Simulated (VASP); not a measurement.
**C: single point with PBEsol+D4**

The system is C, a slab with vacuum.

```xyz
2
Lattice="2.4448 0.0000 0.0000 -1.2224 2.1173 0.0000 0.0000 0.0000 20.8455" Properties=species:S:1:pos:R:3 pbc="T T T"
C     2.4448    0.0000   12.9239
C     0.0000    1.4115   12.9448
```

```json
{
 "Program": "VASP 6.6.1",
 "Task": "single point",
 "Functional": "PBEsol",
 "Dispersion": "D4",
 "Potentials or basis": "VASP PAW PBE potentials, release 64 (C)",
 "Cutoff": "520 eV",
 "k mesh": "15 × 15 × 1",
 "Occupations": "gaussian, width 0.04 eV",
 "Spin": "no spin polarisation",
 "Dipole correction": "yes",
 "Further INCAR settings": "ALGO = Normal; EDIFF = 1e-06; NBANDS = 11; NELMDL = -8"
}
```

```json
{
 "Largest force": "0.354 eV/Å",
 "Band gap on the k mesh": "zero (filled and empty bands touch)",
 "Dispersion energy per atom": "-0.049 eV"
}
```

Forces on the atoms (eV/Å):
```
C    0.000  0.000  0.354
C    0.000  0.000 -0.354
```

Levels at points of the mesh, in eV from the Fermi level:
| k point | band 1 | band 2 | band 3 | band 4 | band 5 | band 6 | band 7 | band 8 | band 9 |
| --- | --- | --- | --- | --- | --- | --- | --- | --- | --- |
| (0.00, 0.00, 0.00) | -19.69 | -7.82 | -2.99 | -2.99 | 3.33 | 4.14 | 4.29 | 5.23 | 5.62 |

Wall time 63 s on 1 thread of Intel(R) Xeon(R) Processor (Emerald Rapids), on a shared host, peak memory 0.21 GiB.

Caveat: the PAW data sets were made with another functional, which shifts forces and pressure a little.
